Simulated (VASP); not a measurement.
# Li3H2 (C2/m) in VASP: a series of runs, part 2 of 2

VASP 6.6.1. Earlier steps stand in the parts before.

## (3) Relaxation of cell and atoms, PBE

This run uses another cell than the first one, of 11.26 Å³/atom.

INCAR reads:

```
PREC = Accurate ; ENCUT = 600
EDIFF = 1E-6 ; ISMEAR = 0
SIGMA = 0.1 ; LREAL = False
LASPH = True ; NELM = 100
ALGO = Normal ; ISIF = 3
LWAVE = False ; LCHARG = False
GGA = PE ; IBRION = 2
NSW = 100 ; EDIFFG = -0.01
```

KPOINTS reads:

```
Automatic mesh
0
Gamma
  12 12 4
```

POSCAR reads:

```
Li3H2
1.0
    5.6358399281     -1.3449975180      0.0000000000
    5.6358399281      1.3449975180      0.0000000000
   -4.2848907569      0.0000000000      7.4286375600
Li H
6 4
Direct
    0.8648331906      0.8648331906      0.5241750003
    0.1351668094      0.1351668094      0.4758249997
    0.6389933627      0.6389933627      0.1965074184
    0.3610066373      0.3610066373      0.8034925816
    0.8943671110      0.8943671110      0.1614437835
    0.1056328890      0.1056328890      0.8385562165
    0.5164324605      0.5164324605      0.3030280702
    0.4835675395      0.4835675395      0.6969719298
    0.2465911863      0.2465911863      0.3564063642
    0.7534088137      0.7534088137      0.6435936358
```

Potentials or basis: VASP PAW PBE potentials, release 64 (Li_sv, H).

Command:

```bash
> cat potpaw_PBE.64/Li_sv/POTCAR potpaw_PBE.64/H/POTCAR > POTCAR
> mpirun -np 1 vasp_std > vasp.out
```

OUTCAR:

```text
PREC = Accurate
   ENCUT = 600
   EDIFF = 1E-6
   ISMEAR = 0
   LREAL = False
   LASPH = True
   NELM = 100
   ISIF = 3
   GGA = PE
   IBRION = 2
   NSW = 100
   EDIFFG = -0.01

 ion  position               nearest neighbor table
   1  0.865  0.865  0.524-
   2  0.135  0.135  0.476-
   3  0.639  0.639  0.197-
   4  0.361  0.361  0.803-
   5  0.894  0.894  0.161-
   6  0.106  0.106  0.839-
   7  0.516  0.516  0.303-
   8  0.484  0.484  0.697-
   9  0.247  0.247  0.356-
  10  0.753  0.753  0.644-

  LATTYP: Found a base centered monoclinic cell.
 ALAT       =    11.2716798562
 B/A-ratio  =     0.2386507664
 C/A-ratio  =     0.7608302438
 COS(beta)  =    -0.4996470653

  Lattice vectors:
[... 423 lines left out ...]
  ext. energy  EPLUGINS =         0.00000000
  ---------------------------------------------------
  free energy    TOTEN  =       -27.57801511 eV

  energy without entropy =      -27.57207869  energy(sigma->0) =      -27.57504690

 E-fermi :   1.2878     XC(G=0):  -7.6152

 val. band max:        1.2860910037   @ k =  -0.0833   0.2500   0.2500
 cond. band min:       1.2929512163   @ k =   0.2500   0.0833   0.0000
 fundamental gap:      0.0068602126
 Fermi energy:         1.2877742118

 k-point     1 :       0.0000    0.0000    0.0000
  band No.  band energies     occupation
      1     -45.3109      2.00000
      2     -45.3079      2.00000
      3     -45.1568      2.00000
      4     -45.1298      2.00000
      5     -45.1076      2.00000
      6     -45.1035      2.00000
[... 457 lines left out ...]
      4     -45.1153      2.00000
      5     -45.0856      2.00000
      6     -45.0830      2.00000
[... 9 lines left out ...]
     16       5.5383      0.00000
     17       6.2046      0.00000

 [... further k-points ...]

------------------------ aborting loop because EDIFF is reached ----------------------------------------

  FORCE on cell =-STRESS in cart. coord.  units (eV):
  Direction    XX          YY          ZZ          XY          YZ          ZX
  --------------------------------------------------------------------------------------
  -------------------------------------------------------------------------------------
  Total        0.0218537      0.0119079     -0.0016697      0.0000000      0.0000000     -0.0077479
  in kB        0.3064992      0.1670086     -0.0234174      0.0000000      0.0000000     -0.1086653
  external PRESSURE =       0.1500302 kB  Pullay stress =       0.0000000 kB
[... 25 lines left out ...]
  FREE ENERGIE OF THE ION-ELECTRON SYSTEM (eV)
  ---------------------------------------------------
  free  energy   TOTEN  =       -27.5780151144 eV

  energy  without entropy=      -27.5720786869  energy(sigma->0) =      -27.57504690

 reached required accuracy - stopping structural energy minimisation
```

Wall time 1.9 h (1 thread of Intel Xeon 8259CL, shared host); peak memory 0.62 GiB.

Results:

```yaml
Free_energy: -27.5780 eV
Relaxed_volume: 11.42 Å³/atom
Relaxed_cell: a = 5.811 Å, b = 5.811 Å, c = 8.738 Å, α = 119.96°, β = 119.96°, γ = 26.82°
Space_group_after_relaxing_to_0.1_Å: C2/m (No. 12)
Energy_gained_by_relaxing: 0.4 meV/atom
Ionic_steps: 12
Pressure_after_relaxing: 0.0 GPa
Largest_force_after_relaxing: 0.008 eV/Å
Band_gap_on_the_k_mesh: zero (bands 11 and 12 overlap by 3.00 eV)
```

Forces in eV/Å, atoms in the order of the input:
```
Li   0.002  0.000  0.008
Li  -0.002  0.000 -0.008
Li  -0.003  0.000 -0.002
Li   0.003  0.000  0.002
Li   0.005  0.000 -0.001
Li  -0.005  0.000  0.001
H    0.006  0.000 -0.004
H   -0.006  0.000  0.004
H    0.005  0.000 -0.002
H   -0.005  0.000  0.002
```

The path:
| step | energy change (eV) | largest force (eV/Å) | pressure (GPa) | volume (Å³) |
| --- | --- | --- | --- | --- |
| 1 | 0.0000 | 0.0200 | 0.07 | 112.62 |
| 2 | -0.0006 | 0.0161 | 0.06 | 112.70 |
| 3 | -0.0017 | 0.0150 | 0.03 | 112.95 |
| 4 | -0.0015 | 0.0349 | -0.02 | 113.43 |
| 5 | -0.0020 | 0.0238 | 0.01 | 113.16 |
| 6 | -0.0023 | 0.0176 | 0.02 | 113.22 |
| 7 | -0.0027 | 0.0179 | 0.05 | 113.41 |
| 8 | -0.0027 | 0.0200 | 0.06 | 113.47 |
| 9 | -0.0030 | 0.0169 | 0.04 | 113.66 |
| 10 | -0.0033 | 0.0176 | -0.03 | 114.22 |
| 11 | -0.0035 | 0.0140 | -0.02 | 114.23 |
| 12 | -0.0037 | 0.0082 | 0.02 | 114.24 |

Final structure:
```cif
data_structure
_symmetry_space_group_name_H-M 'P 1'
_symmetry_Int_Tables_number 1
_cell_length_a 5.8111
_cell_length_b 5.8111
_cell_length_c 8.7382
_cell_angle_alpha 119.962
_cell_angle_beta 119.962
_cell_angle_gamma 26.817
_cell_volume 114.24
loop_
_atom_site_label
_atom_site_type_symbol
_atom_site_fract_x
_atom_site_fract_y
_atom_site_fract_z
_atom_site_occupancy
Li1 Li 0.86517 0.86517 0.52600 1
Li2 Li 0.13483 0.13483 0.47400 1
Li3 Li 0.63978 0.63978 0.19930 1
Li4 Li 0.36022 0.36022 0.80070 1
Li5 Li 0.89404 0.89404 0.15824 1
Li6 Li 0.10596 0.10596 0.84176 1
H1 H 0.51559 0.51559 0.30214 1
H2 H 0.48441 0.48441 0.69786 1
H3 H 0.24617 0.24617 0.35953 1
H4 H 0.75383 0.75383 0.64047 1
```

Caveat: the cutoff is under 1.25 times the usual one of these potentials, so pressure, stress and relaxed cells hold a basis-set (Pulay) error.

The gap in the log of VASP goes by the Fermi energy; the results here count the filled bands.